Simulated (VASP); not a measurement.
# LuH2 (P6/mmm) in VASP: single point with PBE

Aim: the single point of LuH2 with PBE.

Everything below comes from runs of VASP 6.6.1. Logs are shortened: lines on timing, memory, paths and dates and some standing lists are left out, and cuts for length are marked.

## Step 1: The cell of the first run

It takes space group P6/mmm (No. 191, hexagonal). Conventional cell: a = 3.373 Å, b = 3.373 Å, c = 2.975 Å, α = 90.00°, β = 90.00°, γ = 120.00°. Lu (site symmetry 6/mmm) has 12 H at 2.45 Å and 2 Lu at 2.97 Å within 3.2 Å. Within 2.6 Å of H (site symmetry -6m2) lie 3 H at 1.95 Å and 6 Lu at 2.45 Å.

## Step 2: Single point, PBE

The input, INCAR:

```
SYSTEM = LuH2
  PREC = Accurate
  ENCUT = 600
  EDIFF = 1E-6
  ISMEAR = 0
  SIGMA = 0.05
  LREAL = .False.
  LASPH = .True.
  NELM = 120
  ALGO = Normal
  ISIF = 2
  LWAVE = .False.
  LCHARG = .True.
  GGA = PE
  LELF = .True.
  LVHAR = .True.
  NBANDS = 20
  GGA_COMPAT = .False.
```

The input, KPOINTS:

```
Automatic mesh
0
Gamma
  9 9 7
  0 0 0
```

The input, POSCAR:

```
LuH2
1.0
    3.3733414433      0.0000000000      0.0000000000
   -1.6866707216      2.9213993855      0.0000000000
    0.0000000000      0.0000000000      2.9746250052
Lu H
1 2
Direct
    0.0000000000      0.0000000000      0.0000000000
    0.3333333333      0.6666666667      0.5000000000
    0.6666666667      0.3333333333      0.5000000000
```

Potentials or basis: VASP PAW PBE potentials, release 64 (Lu, H).

Run with:

```sh
$ cat potpaw_PBE.64/Lu/POTCAR potpaw_PBE.64/H/POTCAR > POTCAR
$ mpirun -np 1 vasp_std > vasp.out
```

OUTCAR:

```text
SYSTEM = LuH2
   PREC = Accurate
   ENCUT = 600
   EDIFF = 1E-6
   ISMEAR = 0
   LREAL = .False.
   LASPH = .True.
   NELM = 120
   ISIF = 2
   GGA = PE

 ion  position               nearest neighbor table
   1  0.000  0.000  0.000-
   2  0.333  0.667  0.500-
   3  0.667  0.333  0.500-

  LATTYP: Found a hexagonal cell.
 ALAT       =     3.3733414433
 C/A-ratio  =     0.8818037116

  Lattice vectors:

 A1 = (   3.3733414433,   0.0000000000,   0.0000000000)
 A2 = (  -1.6866707216,   2.9213993855,   0.0000000000)
 A3 = (   0.0000000000,   0.0000000000,   2.9746250052)

Analysis of symmetry for initial positions (statically):
=====================================================================
 Subroutine PRICEL returns:
 Original cell was already a primitive cell.

 Routine SETGRP: Setting up the symmetry group for a
 hexagonal supercell.

 Subroutine GETGRP returns: Found 24 space group operations
 (whereof 24 operations were pure point group operations)
 out of a pool of 24 trial point group operations.

The static configuration has the point symmetry D_6h.

Analysis of symmetry for dynamics (positions and initial velocities):
=====================================================================
 Subroutine PRICEL returns:
 Original cell was already a primitive cell.

 Routine SETGRP: Setting up the symmetry group for a
 hexagonal supercell.

 Subroutine GETGRP returns: Found 24 space group operations
 (whereof 24 operations were pure point group operations)
 out of a pool of 24 trial point group operations.

The dynamic configuration has the point symmetry D_6h.

 Subroutine INISYM returns: Found 24 space group operations
 (whereof 24 operations are pure point group operations),
 and found     1 'primitive' translations

----------------------------------------------------------------------------------------

                                     Primitive cell

  volume of cell :      29.3146

  direct lattice vectors                    reciprocal lattice vectors
     3.373341443  0.000000000  0.000000000     0.296441975  0.171150854  0.000000000
    -1.686670722  2.921399386  0.000000000     0.000000000  0.342301708  0.000000000
     0.000000000  0.000000000  2.974625005     0.000000000  0.000000000  0.336176828

  length of vectors
     3.373341443  3.373341443  2.974625005     0.342301708  0.342301708  0.336176828

  position of ions in fractional coordinates (direct lattice)
     0.000000000  0.000000000  0.000000000
     0.333333333  0.666666667  0.500000000
     0.666666667  0.333333333  0.500000000

  ion indices of the primitive-cell ions
   primitive index   ion index
                 1           1
                 2           2
                 3           3

----------------------------------------------------------------------------------------

 KPOINTS: Automatic mesh

Automatic generation of k-mesh.
 Grid dimensions read from file:
 generate k-points for:    9    9    7

 Generating k-lattice:

  Cartesian coordinates                     Fractional coordinates (reciprocal lattice)
     0.032937997  0.019016762  0.000000000     0.111111111  0.000000000  0.000000000
     0.000000000  0.038033523  0.000000000     0.000000000  0.111111111  0.000000000
     0.000000000  0.000000000  0.048025261     0.000000000  0.000000000  0.142857143

  Length of vectors
     0.038033523  0.038033523  0.048025261

  Shift w.r.t. Gamma in fractional coordinates (k-lattice)
     0.000000000  0.000000000  0.000000000

 Subroutine IBZKPT returns following result:
 ===========================================

 Found     48 irreducible k-points:

 Following reciprocal coordinates:
            Coordinates               Weight
  0.000000  0.000000  0.000000      1.000000
  0.111111  0.000000  0.000000      6.000000
  0.222222  0.000000  0.000000      6.000000
  0.333333 -0.000000  0.000000      6.000000
  0.444444  0.000000  0.000000      6.000000
  0.111111  0.111111  0.000000      6.000000
[... 16 lines left out ...]
  0.333333  0.222222  0.142857     24.000000
  0.333333  0.333333  0.142857      4.000000
 [... further k-points ...]
   k-points           NKPTS =     48   k-points in BZ     NKDIM =     48   number of bands    NBANDS=     20
   number of dos      NEDOS =    301   number of ions     NIONS =      3
   total plane-waves  NPLWV =  18816
   dimension x,y,z NGX =    28 NGY =   28 NGZ =   24
   dimension x,y,z NGXF=    56 NGYF=   56 NGZF=   48
   ions per type =               1   2
   NGX,Y,Z   is equivalent  to a cutoff of  13.80, 13.80, 13.41 a.u.
   NGXF,Y,Z  is equivalent  to a cutoff of  27.60, 27.60, 26.83 a.u.
 SYSTEM =  LuH2
   PREC   = accura    normal or accurate (medium, high low for compatibility)
   ISTART =      0    job   : 0-new  1-cont  2-samecut
   ICHARG =      2    charge: 1-file 2-atom 10-const
   ISPIN  =      1    spin polarized calculation?
   LNONCOLLINEAR =      F non collinear calculations
   LSORBIT =      F    spin-orbit coupling
   LASPH  =      T    aspherical Exc in radial PAW
   ENCUT  =  600.0 eV  44.10 Ry    6.64 a.u.   6.74  6.74  5.94*2*pi/ulx,y,z
   NELM   =    120;   NELMIN=  2; NELMDL= -5     # of ELM steps
   EDIFF  = 0.1E-05   stopping-criterion for ELM
   LREAL  =      F    real-space projection
   EDIFFG = 0.1E-04   stopping-criterion for IOM
   NSW    =      0    number of steps for IOM
   IBRION =     -1    ionic relax: 0-MD 1-quasi-New 2-CG
   NFREE  =      0    steps in history (QN), initial steepest desc. (CG)
   ISIF   =      2    stress and relaxation
   ISYM   =      2    0-nonsym 1-usesym 2-fastsym
   POTIM  = 0.5000    time-step for ionic-motion
   TEBEG  =    0.0;   TEEND  =   0.0 temperature during run
   PSTRESS=    0.0 pullay stress
   NELECT =      27.0000    total number of electrons
   NUPDOWN=      -1.0000    fix difference up-down
   EMIN   =  10.00;   EMAX   =-10.00  energy-range for DOS
   EFERMI =   0.00;   METHOD = LEGACY
   ISMEAR =     0;   SIGMA  =   0.05  broadening in eV -4-tet -1-fermi 0-gaus
   EFERMI_NEDOS =   21; number of points for ismear=-14 and -15
   IALGO  =     38    algorithm
   IMIX   =      4    mixing-type and parameters
     AMIX     =   0.40;   BMIX     =  1.00
     AMIX_MAG =   1.60;   BMIX_MAG =  1.00
  volume/ion in A,a.u.               =       9.77        65.94
  Fermi-wavevector in a.u.,A,eV,Ry     =   1.592826  3.010004 34.519257  2.537094
  Thomas-Fermi vector in A             =   2.691151
   LORBIT       =      0    0 simple, 1 ext, 2 COOP (PROOUT), +10 PAW based schemes
   GGA     = PE    functional components
   LHFCALC =     F    Hartree Fock is set to
   AEXX    =    0.0000 exact exchange contribution
   IVDW    =     0    specifies the selected vdW correction
   LEPSILON=     F    determine dielectric tensor
   LRPA    =     F    only Hartree local field effects (RPA)
 non-spin polarized calculation
 Gauss-broadening in eV      SIGMA  =   0.05
  energy-cutoff  :      600.00
  volume of cell :       29.31
 maximum number of plane-waves:      1008
 NGX is ok and might be reduce to    28
   NGX = 13   NGY = 13   NGZ = 11

 number of electron      27.0000004 magnetization

 Free energy of the ion-electron system (eV)
  ---------------------------------------------------
  ext. energy  EPLUGINS =         0.00000000
  ---------------------------------------------------
  free energy    TOTEN  =       -11.35865920 eV

  energy without entropy =      -11.35703562  energy(sigma->0) =      -11.35784741

 E-fermi :   3.5260     XC(G=0): -11.5830

 val. band max:        3.4707609212   @ k =   0.1111   0.1111   0.4286
 cond. band min:       3.5327089239   @ k =   0.4444   0.0000   0.1429
 fundamental gap:      0.0619480026
 Fermi energy:         3.5259787837

 k-point     1 :       0.0000    0.0000    0.0000
  band No.  band energies     occupation
      1     -52.9477      2.00000
      2     -23.4302      2.00000
      3     -23.4302      2.00000
      4     -23.1558      2.00000
      5      -6.6633      2.00000
      6      -1.8304      2.00000
[... 12 lines left out ...]
     19      12.0519      0.00000
     20      13.6038      0.00000

 k-point     2 :       0.1111    0.0000    0.0000
  band No.  band energies     occupation
      1     -52.9443      2.00000
      2     -23.4966      2.00000
      3     -23.4445      2.00000
      4     -23.1496      2.00000
      5      -6.3794      2.00000
      6      -1.8246      2.00000
[... 12 lines left out ...]
     19      11.2772      0.00000
     20      14.5710      0.00000

 k-point     3 :       0.2222    0.0000    0.0000
  band No.  band energies     occupation
      1     -52.9358      2.00000
      2     -23.6603      2.00000
      3     -23.4805      2.00000
      4     -23.1337      2.00000
      5      -5.5841      2.00000
      6      -1.8084      2.00000
[... 12 lines left out ...]
     19      10.0627      0.00000
     20      14.2022      0.00000

 k-point     4 :       0.3333   -0.0000    0.0000
  band No.  band energies     occupation
      1     -52.9261      2.00000
      2     -23.8396      2.00000
      3     -23.5211      2.00000
      4     -23.1155      2.00000
      5      -4.4275      2.00000
      6      -1.8126      2.00000
[... 12 lines left out ...]
     19       9.9675      0.00000
     20      12.6771      0.00000

 k-point     5 :       0.4444    0.0000    0.0000
  band No.  band energies     occupation
      1     -52.9198      2.00000
      2     -23.9530      2.00000
      3     -23.5474      2.00000
      4     -23.1036      2.00000
      5      -3.1207      2.00000
      6      -2.0241      2.00000
[... 12 lines left out ...]
     19      10.5535      0.00000
     20      10.9982      0.00000
[... 353 lines left out ...]
      6      -2.1175      2.00000
[... 12 lines left out ...]
     19      10.1864      0.00000
     20      13.1250      0.00000

 k-point    22 :       0.2222    0.2222    0.1429
  band No.  band energies     occupation
      1     -52.9093      2.00000
      2     -23.8176      2.00000
      3     -23.5893      2.00000
      4     -23.3114      2.00000
      5      -3.6208      2.00000
      6      -1.8091      2.00000
[... 12 lines left out ...]
     19      10.6509      0.00000
     20      13.3782      0.00000

 k-point    23 :       0.3333    0.2222    0.1429
  band No.  band energies     occupation
      1     -52.9045      2.00000
      2     -23.8551      2.00000
      3     -23.6585      2.00000
      4     -23.2998      2.00000
      5      -2.6275      2.00000
      6      -1.9070      2.00000
[... 12 lines left out ...]
     19      10.5329      0.00000
     20      13.9983      0.00000

 k-point    24 :       0.3333    0.3333    0.1429
  band No.  band energies     occupation
      1     -52.9028      2.00000
      2     -23.7760      2.00000
      3     -23.7760      2.00000
      4     -23.2958      2.00000
      5      -2.0870      2.00000
      6      -2.0870      2.00000
[... 12 lines left out ...]
     19      10.4732      0.00000
     20      15.1427      0.00000

 [... further k-points ...]
[... 5 lines left out ...]
  --------------------------------------------------------------------------------------
  -------------------------------------------------------------------------------------
  Total        0.0249077      0.0249077      0.0595486      0.0000000     -0.0000000      0.0000000
  in kB        1.3613227      1.3613227      3.2546078      0.0000000     -0.0000000      0.0000000
  external PRESSURE =       1.9924177 kB  Pullay stress =       0.0000000 kB

 VOLUME and BASIS-vectors are now :
 -----------------------------------------------------------------------------
  energy-cutoff  :      600.00
  volume of cell :       29.31
      direct lattice vectors                 reciprocal lattice vectors
     3.373341443  0.000000000  0.000000000     0.296441975  0.171150854  0.000000000
    -1.686670722  2.921399386  0.000000000     0.000000000  0.342301708  0.000000000
     0.000000000  0.000000000  2.974625005     0.000000000  0.000000000  0.336176828

 POSITION                                       TOTAL-FORCE (eV/Angst)
 -----------------------------------------------------------------------------------
      0.00000      0.00000      0.00000         0.000000      0.000000      0.000000
     -0.00000      1.94760      1.48731        -0.000000      0.000000      0.000000
      1.68667      0.97380      1.48731         0.000000      0.000000     -0.000000
 -----------------------------------------------------------------------------------
    total drift:                               -0.000000      0.000000      0.000000

  FREE ENERGIE OF THE ION-ELECTRON SYSTEM (eV)
  ---------------------------------------------------
  free  energy   TOTEN  =       -11.3586591976 eV

  energy  without entropy=      -11.3570356205  energy(sigma->0) =      -11.35784741
```

Wall time 44 s (1 thread of Intel Xeon 8481C, shared host); peak memory 0.19 GiB.

What came out:

| Property | Result |
| --- | --- |
| Free energy | -11.3587 eV |
| Pressure | 0.2 GPa |
| Band gap on the k mesh | zero (an odd number of electrons rules out a gap without spin polarisation) |

Caveat: spin-orbit coupling is left out, which moves the levels of the heavy elements; an odd number of electrons without spin polarisation forces a metal; a magnetic or distorted state may lie lower.

The gap in the log of VASP goes by the Fermi energy; the results here count the filled bands.